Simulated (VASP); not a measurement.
# LiBe16 (a cell with a defect) in VASP: notebook

Runs on LiBe16 (a cell with a defect). Level: PBE. Tasks: single point.

Program: VASP 6.6.1. These are calculated values, not measurements. Logs are shortened: lines on timing, memory, paths and dates and some standing lists are left out, and cuts for length are marked.

## Step 1: The cell of the first run

The cell holds a defect, 17 atoms: a = 4.580 Å, b = 3.966 Å, c = 7.177 Å, α = 90.00°, β = 90.00°, γ = 90.00°.

## Step 2: Single point, PBE

Input file INCAR:

```
PREC = Accurate
ENCUT = 520
EDIFF = 1E-6
ISMEAR = 0
SIGMA = 0.1
LREAL = Auto
LASPH = True
NELM = 100
ALGO = Normal
ISIF = 2
LWAVE = False
LCHARG = False
GGA = PE
NBANDS = 32
```

Input file KPOINTS:

```
Automatic mesh
0
Gamma
  4 4 3
```

Input file POSCAR:

```
LiBe16
1.0
   -2.2900000000     -3.9663960000      0.0000000000
    3.4350000000     -1.9831980000      0.0000000000
    0.0000000000      0.0000000000      7.1768600000
Be Li
16 1
Direct
    0.7947301914      0.4802079005      0.0182964416
    0.5033245142      0.3621709280      0.2477455322
    0.7569820614      0.5119813451      0.4949006947
    0.5266837659      0.3316479836      0.7264022149
    0.5691458691      0.0692311617     -0.0194089058
    0.2525827189      0.8739742144      0.2268745663
    0.5037708281      0.0147980193      0.4774022344
    0.2494301135      0.9112899446      0.7147021121
    0.1973816695      0.2710017535      0.0363214553
    0.0029115901      0.3721658053      0.2747172162
    0.2576687635      0.5131800491      0.5050614057
    0.0090022822      0.3863005025      0.7666983890
   -0.0161664457     -0.1017071792     -0.0409015921
    0.7541467761      0.8515671375      0.2345240119
    0.0003332378      0.0061260887      0.4823539821
    0.7366159041      0.8352976478      0.7224003255
    0.3905597695      0.6481996717      0.9476539880
```

Potentials or basis: VASP PAW PBE potentials, release 64 (Be, Li_sv).

Run with:

```console
> cat potpaw_PBE.64/Be/POTCAR potpaw_PBE.64/Li_sv/POTCAR > POTCAR
> mpirun -np 1 vasp_std > vasp.out
```

OUTCAR:

```text
PREC = Accurate
   ENCUT = 520
   EDIFF = 1E-6
   ISMEAR = 0
   LREAL = Auto
   LASPH = True
   NELM = 100
   ISIF = 2
   GGA = PE

 ion  position               nearest neighbor table
   1  0.795  0.480  0.018-  13 1.92   5 1.95   9 2.03  17 2.03  12 2.09  10 2.12  14 2.15   2 2.17

   2  0.503  0.362  0.248-   9 2.10   7 2.15   1 2.17   3 2.20  11 2.24   6 2.26  14 2.26   5 2.26
                            10 2.30  10 2.30  14 2.33   6 2.34  17 2.49
   3  0.757  0.512  0.495-  10 2.02  16 2.08   4 2.09   2 2.20  15 2.26  11 2.29   7 2.29  11 2.29
                            15 2.30  14 2.30   7 2.31  12 2.32
   4  0.527  0.332  0.726-   3 2.09   8 2.10   5 2.11  17 2.12  11 2.14   7 2.19  16 2.19  16 2.22
                            12 2.24
   5  0.569  0.069  0.981-  17 1.87   9 1.92   1 1.95  13 2.02   4 2.11  14 2.19  16 2.21   2 2.26
                            17 2.45
   6  0.253  0.874  0.227-   9 2.10   7 2.21  15 2.23   2 2.26  17 2.28  13 2.28  14 2.29  14 2.30
                            10 2.31  10 2.32   2 2.34
   7  0.504  0.015  0.477-   8 2.10   2 2.15  16 2.18  14 2.18   4 2.19   6 2.21  15 2.27  11 2.28
                             3 2.29  11 2.30  15 2.31   3 2.31
   8  0.249  0.911  0.715-  15 2.06  17 2.07   4 2.10   7 2.10  13 2.14  11 2.18  12 2.21  16 2.25
                            16 2.37  12 2.38
   9  0.197  0.271  0.036-  17 1.85  13 1.86   5 1.92  10 1.97   1 2.03   2 2.10   6 2.10  12 2.17

  10  0.003  0.372  0.275-   9 1.97   3 2.02  15 2.08  11 2.10   1 2.12  14 2.24   2 2.30   2 2.30
                             6 2.31   6 2.32  14 2.38
  11  0.258  0.513  0.505-  10 2.10   4 2.14   8 2.18   2 2.24  12 2.25   7 2.28   3 2.29  15 2.29
                             3 2.29   7 2.30  15 2.34
  12  0.009  0.386  0.767-   1 2.09   9 2.17  16 2.20   8 2.21   4 2.24  11 2.25   3 2.32  13 2.38
                             8 2.38  17 2.41
  13  0.984  0.898  0.959-   9 1.86   1 1.92   5 2.02  16 2.06  17 2.11   8 2.14  14 2.25   6 2.28
                            12 2.38
  14  0.754  0.852  0.235-   1 2.15   7 2.18   5 2.19  15 2.19  10 2.24  13 2.25   2 2.26   6 2.29
                             6 2.30   3 2.30   2 2.33  10 2.38
  15  0.000  0.006  0.482-   8 2.06  10 2.08  14 2.19  16 2.21   6 2.23   3 2.26   7 2.27  11 2.29
                             3 2.30   7 2.31  11 2.34
  16  0.737  0.835  0.722-  13 2.06   3 2.08   7 2.18   4 2.19  12 2.20   5 2.21  15 2.21   4 2.22
                             8 2.25   8 2.37  17 2.38
  17  0.391  0.648  0.948-   9 1.85   5 1.87   1 2.03   8 2.07  13 2.11   4 2.12   6 2.28  16 2.38
                            12 2.41   5 2.45   2 2.49

  LATTYP: Found a simple orthorhombic cell.
 ALAT       =     3.9663962620
 B/A-ratio  =     1.1547004875
 C/A-ratio  =     1.8094157835

  Lattice vectors:

 A1 = (  -3.4350000000,   1.9831980000,   0.0000000000)
 A2 = (  -2.2900000000,  -3.9663960000,   0.0000000000)
 A3 = (   0.0000000000,   0.0000000000,   7.1768600000)

Analysis of symmetry for initial positions (statically):
=====================================================================
 Subroutine PRICEL returns:
 Original cell was already a primitive cell.

[... 169 lines left out ...]
   IMIX   =      4    mixing-type and parameters
     AMIX     =   0.40;   BMIX     =  1.00
     AMIX_MAG =   1.60;   BMIX_MAG =  1.00
  volume/ion in A,a.u.               =       7.67        51.75
  Fermi-wavevector in a.u.,A,eV,Ry     =   1.056085  1.995711 15.174786  1.115315
  Thomas-Fermi vector in A             =   2.191307
   LORBIT       =      0    0 simple, 1 ext, 2 COOP (PROOUT), +10 PAW based schemes
   GGA     = PE    functional components
   LHFCALC =     F    Hartree Fock is set to
   AEXX    =    0.0000 exact exchange contribution
   IVDW    =     0    specifies the selected vdW correction
   LEPSILON=     F    determine dielectric tensor
   LRPA    =     F    only Hartree local field effects (RPA)
 non-spin polarized calculation
 Gauss-broadening in eV      SIGMA  =   0.10
  energy-cutoff  :      520.00
  volume of cell :      130.38
 maximum number of plane-waves:      3529
 NGX is ok and might be reduce to    36

 number of electron      35.0000001 magnetization

 Free energy of the ion-electron system (eV)
  ---------------------------------------------------
  ext. energy  EPLUGINS =         0.00000000
  ---------------------------------------------------
  free energy    TOTEN  =       -57.32844781 eV

  energy without entropy =      -57.32030429  energy(sigma->0) =      -57.32437605

 E-fermi :   7.1803     XC(G=0): -10.6547

 val. band max:        7.1662967422   @ k =   0.2500   0.0000   0.0000
 cond. band min:       7.2431567357   @ k =   0.5000   0.0000   0.3333
 fundamental gap:      0.0768599935
 Fermi energy:         7.1802640948

 k-point     1 :       0.0000    0.0000    0.0000
  band No.  band energies     occupation
      1     -38.9286      2.00000
      2      -4.0650      2.00000
      3      -2.1179      2.00000
      4      -1.8633      2.00000
      5       1.0291      2.00000
      6       1.1218      2.00000
[... 757 lines left out ...]
     28      13.2755      0.00000
     29      13.6336      0.00000

 [... further k-points ...]

 [bands above 29 left out]

------------------------ aborting loop because EDIFF is reached ----------------------------------------

  FORCE on cell =-STRESS in cart. coord.  units (eV):
  Direction    XX          YY          ZZ          XY          YZ          ZX
  --------------------------------------------------------------------------------------
  -------------------------------------------------------------------------------------
  Total        8.8790174     10.0955328     11.4632088     -3.1010035      0.0323585      0.0615807
  in kB      109.1137462    124.0634357    140.8707286    -38.1080580      0.3976516      0.7567620
  external PRESSURE =     124.6826368 kB  Pullay stress =       0.0000000 kB

 VOLUME and BASIS-vectors are now :
 -----------------------------------------------------------------------------
  energy-cutoff  :      520.00
  volume of cell :      130.38
      direct lattice vectors                 reciprocal lattice vectors
    -2.290000000 -3.966396000  0.000000000    -0.109170306 -0.189088533  0.000000000
     3.435000000 -1.983198000  0.000000000     0.218340611 -0.126059022  0.000000000
     0.000000000  0.000000000  7.176860000     0.000000000  0.000000000  0.139336702

 POSITION                                       TOTAL-FORCE (eV/Angst)
 -----------------------------------------------------------------------------------
     -0.17042     -4.10456      0.13131        -0.075446     -0.039957     -0.028555
      0.09144     -2.71464      1.77804         0.010958     -0.001143     -0.050250
      0.02517     -4.01785      3.55183         0.024658     -0.019841     -0.037672
     -0.06690     -2.74676      5.21329         0.148611      0.023476     -0.004188
     -1.06553     -2.39476      7.03757         0.009504     -0.080468     -0.052190
      2.42369     -2.73511      1.62825         0.028011      0.003437      0.102632
[... 9 lines left out ...]
      1.18240     -4.57827      5.18457         0.027934      0.028140      0.021133
      1.33218     -2.83462      6.80118         0.027771      0.013812      0.335740
 -----------------------------------------------------------------------------------
    total drift:                                0.004088     -0.004226      0.002931

  FREE ENERGIE OF THE ION-ELECTRON SYSTEM (eV)
  ---------------------------------------------------
  free  energy   TOTEN  =       -57.3284478053 eV

  energy  without entropy=      -57.3203042882  energy(sigma->0) =      -57.32437605
```

OSZICAR:

```text
N       E                     dE             d eps       ncg     rms          rms(c)
DAV:   1     0.659109189507E+02    0.65911E+02   -0.13424E+04  1664   0.960E+02
DAV:   2    -0.489450309968E+02   -0.11486E+03   -0.10795E+03  2000   0.199E+02
DAV:   3    -0.582694075504E+02   -0.93244E+01   -0.91013E+01  2792   0.419E+01
DAV:   4    -0.587375681954E+02   -0.46816E+00   -0.46178E+00  2376   0.766E+00
DAV:   5    -0.587448291222E+02   -0.72609E-02   -0.72597E-02  2328   0.109E+00    0.468E+00
DAV:   6    -0.575019333454E+02    0.12429E+01   -0.15855E+00  2088   0.670E+00    0.248E+00
DAV:   7    -0.573646579617E+02    0.13728E+00   -0.49079E-01  2160   0.310E+00    0.135E+00
DAV:   8    -0.573294749032E+02    0.35183E-01   -0.51764E-02  2520   0.128E+00    0.486E-01
DAV:   9    -0.573283611104E+02    0.11138E-02   -0.66775E-03  2240   0.495E-01    0.110E-01
DAV:  10    -0.573284269948E+02   -0.65884E-04   -0.74007E-04  2384   0.166E-01    0.248E-02
DAV:  11    -0.573284447199E+02   -0.17725E-04   -0.79080E-05  2384   0.597E-02    0.533E-03
DAV:  12    -0.573284464293E+02   -0.17094E-05   -0.70500E-06  2240   0.149E-02    0.208E-03
DAV:  13    -0.573284476385E+02   -0.12092E-05   -0.12203E-06  1680   0.804E-03    0.586E-04
DAV:  14    -0.573284478053E+02   -0.16687E-06   -0.29248E-07  1432   0.360E-03
   1 F= -.57328448E+02 E0= -.57324376E+02  d E =-.814352E-02
```

Run time: 83 s. Hardware: 1 thread of Intel Xeon 6975P-C (Granite Rapids), shared host; peak memory 0.26 GiB.

What came out:

| Quantity | Value |
| --- | --- |
| Free energy | -57.3284 eV |
| Largest force | 0.337 eV/Å |
| Band gap on the k mesh | zero (an odd number of electrons rules out a gap without spin polarisation) |

Forces on the atoms (eV/Å):
```
Be  -0.075 -0.040 -0.029
Be   0.011 -0.001 -0.050
Be   0.025 -0.020 -0.038
Be   0.149  0.023 -0.004
Be   0.010 -0.080 -0.052
Be   0.028  0.003  0.103
Be   0.063 -0.050 -0.008
Be  -0.178  0.018  0.046
Be  -0.171  0.098 -0.094
Be  -0.002  0.002 -0.048
Be   0.086 -0.054 -0.111
Be  -0.057 -0.001 -0.087
Be  -0.012  0.074 -0.024
Be   0.010  0.024 -0.032
Be   0.058 -0.038  0.071
Be   0.028  0.028  0.021
Li   0.028  0.014  0.336
```

Caveat: the k points lie up to 0.40 Å⁻¹ apart, too coarse for converged energies and pressures of a metal; the cutoff is under 1.25 times the usual one of these potentials, so pressure, stress and relaxed cells hold a basis-set (Pulay) error.

## Step 3: Single point, PBE

Input file INCAR:

```
SYSTEM = LiBe16
  PREC = Accurate
  ENCUT = 520
  EDIFF = 1E-6
  ISMEAR = 0
  SIGMA = 0.1
  LREAL = Auto
  LASPH = .TRUE.
  NELM = 60
  ALGO = Normal
  ISIF = 2
  LWAVE = .FALSE.
  LCHARG = .FALSE.
  GGA = PE
  NBANDS = 32
```

Input file KPOINTS:

```
regular mesh
0
G
  4 4 3
  0 0 0
```

Input file POSCAR:

```
LiBe16
1.0
   -2.2900000000     -3.9663960000      0.0000000000
    3.4350000000     -1.9831980000      0.0000000000
    0.0000000000      0.0000000000      7.1768600000
Be Li
16 1
Direct
    0.7904227758      0.4599063047      0.0094857640
    0.5050101400      0.3549205882      0.2456827916
    0.7586510843      0.5212850023      0.4921639826
    0.5154292472      0.3480718999      0.7321860814
    0.5763050606      0.0558062850     -0.0216267281
    0.2533322530      0.8904057815      0.2427315010
    0.5073382430      0.0301859029      0.4846236376
    0.2557727809      0.9055902965      0.7299129424
    0.1965245424      0.2358664344      0.0174572167
    0.0123339130      0.3854808328      0.2631221732
    0.2622914047      0.5367570063      0.4982319566
    0.0106376425      0.3915095201      0.7551377622
   -0.0244617634     -0.1336996909     -0.0338956034
    0.7504435321      0.8479041306      0.2356945795
    0.0040680024      0.0286540686      0.4904001193
    0.7347724967      0.8374425087      0.7251474879
    0.3789316809      0.6426831293      0.9800338867
```

Potentials or basis: VASP PAW PBE potentials, release 64 (Be, Li_sv).

Run with:

```console
> cat potpaw_PBE.64/Be/POTCAR potpaw_PBE.64/Li_sv/POTCAR > POTCAR
> mpirun -np 1 vasp_std > vasp.out
```

Run time: 69 s. Hardware: 1 thread of Intel Xeon 6975P-C (Granite Rapids), shared host; peak memory 0.26 GiB.

Results (log left out):

| Property | Result |
| --- | --- |
| Free energy | -57.4759 eV |
| Largest force | 0.065 eV/Å |
| Band gap on the k mesh | zero (an odd number of electrons rules out a gap without spin polarisation) |

Forces on the atoms (eV/Å):
```
Be  -0.024  0.012 -0.018
Be  -0.008  0.001 -0.011
Be   0.007 -0.008 -0.018
Be   0.028  0.003  0.011
Be  -0.008 -0.008 -0.010
Be   0.021 -0.004  0.033
Be   0.011 -0.012  0.006
Be  -0.018 -0.006  0.025
Be  -0.038  0.027 -0.037
Be   0.011 -0.015 -0.029
Be   0.021 -0.021 -0.013
Be  -0.006 -0.003 -0.033
Be  -0.014  0.033  0.009
Be   0.008  0.009  0.000
Be   0.018 -0.014  0.019
Be   0.002 -0.006  0.005
Li  -0.014  0.012  0.063
```

Levels at points of the mesh, in eV from the Fermi level:
```tsv
k point	band 13	band 14	band 15	band 16	band 17	band 18	band 19	band 20	band 21	band 22
(0.00, 0.00, 0.00)	-3.62	-3.36	-3.30	-1.24	-0.11	0.31	0.56	0.80	1.47	1.84
(0.50, 0.00, 0.00)	-2.40	-2.29	-2.07	-1.77	-1.38	-0.11	0.01	0.22	0.79	0.84
(0.00, 0.50, 0.00)	-3.66	-3.53	-3.02	-2.57	-2.32	-0.40	0.52	1.20	1.28	1.40
(0.50, 0.50, 0.00)	-5.17	-1.22	-1.04	-0.82	-0.06	0.25	0.58	0.74	1.48	2.63
```

Caveat: the k points lie up to 0.40 Å⁻¹ apart, too coarse for converged energies and pressures of a metal; the cutoff is under 1.25 times the usual one of these potentials, so pressure, stress and relaxed cells hold a basis-set (Pulay) error.

## Step 4: Single point, PBE

Input file INCAR:

```
ALGO = Normal ; EDIFF = 1E-7
ENCUT = 520 ; GGA = PE
ISIF = 2 ; ISMEAR = 0
LASPH = True ; LCHARG = False
LREAL = Auto ; LWAVE = False
NBANDS = 32 ; NELM = 80
PREC = Accurate ; SIGMA = 0.1
```

Input file KPOINTS:

```
k-points
0
Gamma
  4 4 3
```

Input file POSCAR:

```
LiBe16
1.0
   -2.2900000000     -3.9663960000      0.0000000000
    3.4350000000     -1.9831980000      0.0000000000
    0.0000000000      0.0000000000      7.1768600000
Be Li
16 1
Direct
    0.7373188443      0.4979898554      0.0141996639
    0.5038425961      0.3224053989      0.2576162834
    0.7545803741      0.4854812392      0.4999830009
    0.5717883992      0.2667448134      0.7495484098
    0.5328263761      0.0081366525      0.0062904947
    0.2587680610      0.8260316913      0.2268879426
    0.5028763023     -0.0256472395      0.4867911594
    0.1994669094      1.0584597445      0.7034643284
    0.2435426922      0.4061748952      0.0215576171
    0.0002658694      0.3339431851      0.2566749247
    0.2540844759      0.4589331732      0.5108157328
   -0.0157617095      0.4370199957      0.7758882018
    0.0080077549     -0.0643147719     -0.0318756392
    0.7577856620      0.8264661327      0.2400428600
    0.0043469083     -0.0379011878      0.4619846284
    0.7906095420      0.8513050513      0.7162402499
    0.3899594419      0.6808570952      0.7966517391
```

Run with:

```console
> cat potpaw_PBE.64/Be/POTCAR potpaw_PBE.64/Li_sv/POTCAR > POTCAR
> mpirun -np 1 vasp_std > vasp.out
```

Run time: 95 s. Hardware: 1 thread of Intel Xeon 6975P-C (Granite Rapids), shared host; peak memory 0.26 GiB.

The run converged. Its results:

```
Free energy            : -57.2562 eV
Largest force          : 0.420 eV/Å
Band gap on the k mesh : zero (an odd number of electrons rules out a gap without spin polarisation)
```

Forces on the atoms (eV/Å):
```
Be   0.043  0.071 -0.019
Be  -0.072  0.039  0.022
Be  -0.003  0.019  0.021
Be  -0.099 -0.012  0.086
Be  -0.062  0.163  0.058
Be  -0.099  0.057  0.129
Be  -0.037  0.021  0.073
Be   0.202 -0.061  0.025
Be   0.164 -0.218 -0.041
Be  -0.086  0.060 -0.087
Be  -0.012  0.030 -0.062
Be   0.062  0.029  0.026
Be   0.056 -0.085  0.081
Be  -0.046  0.031  0.038
Be   0.003  0.004  0.031
Be  -0.036 -0.126  0.037
Li   0.022 -0.021 -0.419
```

Levels at points of the mesh, in eV from the Fermi level:
| k point | band 13 | band 14 | band 15 | band 16 | band 17 | band 18 | band 19 | band 20 | band 21 | band 22 |
| --- | --- | --- | --- | --- | --- | --- | --- | --- | --- | --- |
| (0.00, 0.00, 0.00) | -3.48 | -3.28 | -3.06 | -1.07 | -0.57 | 0.23 | 0.40 | 0.68 | 1.54 | 1.68 |
| (0.50, 0.00, 0.00) | -2.44 | -2.26 | -2.00 | -1.44 | -0.97 | -0.22 | -0.18 | 0.29 | 0.58 | 0.77 |
| (0.00, 0.50, 0.00) | -3.74 | -3.60 | -3.11 | -2.62 | -2.15 | -0.23 | 0.41 | 1.06 | 1.40 | 1.52 |
| (0.50, 0.50, 0.00) | -5.01 | -1.33 | -1.13 | -0.95 | 0.00 | 0.32 | 0.69 | 0.99 | 1.78 | 2.93 |

Caveat: the k points lie up to 0.40 Å⁻¹ apart, too coarse for converged energies and pressures of a metal; the cutoff is under 1.25 times the usual one of these potentials, so pressure, stress and relaxed cells hold a basis-set (Pulay) error.

## Step 5: Overview

```tsv
cell	gap on the mesh (eV)	largest force (eV/Å)
as given, atomic positions A	none	0.34
as given, atomic positions B	none	0.07
as given, atomic positions C	none	0.42
```

Alike in all rows: task single point; level PBE; potentials or basis VASP PAW PBE potentials, release 64 (Be, Li_sv); no spin polarisation; k mesh 4 × 4 × 3; cutoff (eV) 520; smearing gaussian 0.1 eV.

Caveats: all runs use coarse meshes; the cutoff is under 1.25 times the usual one of these potentials, so pressure, stress and relaxed cells hold a basis-set (Pulay) error.

Total energies depend on the potentials used, so only differences within one code and one set of settings carry meaning.

The gap in the log of VASP goes by the Fermi energy; the results here count the filled bands.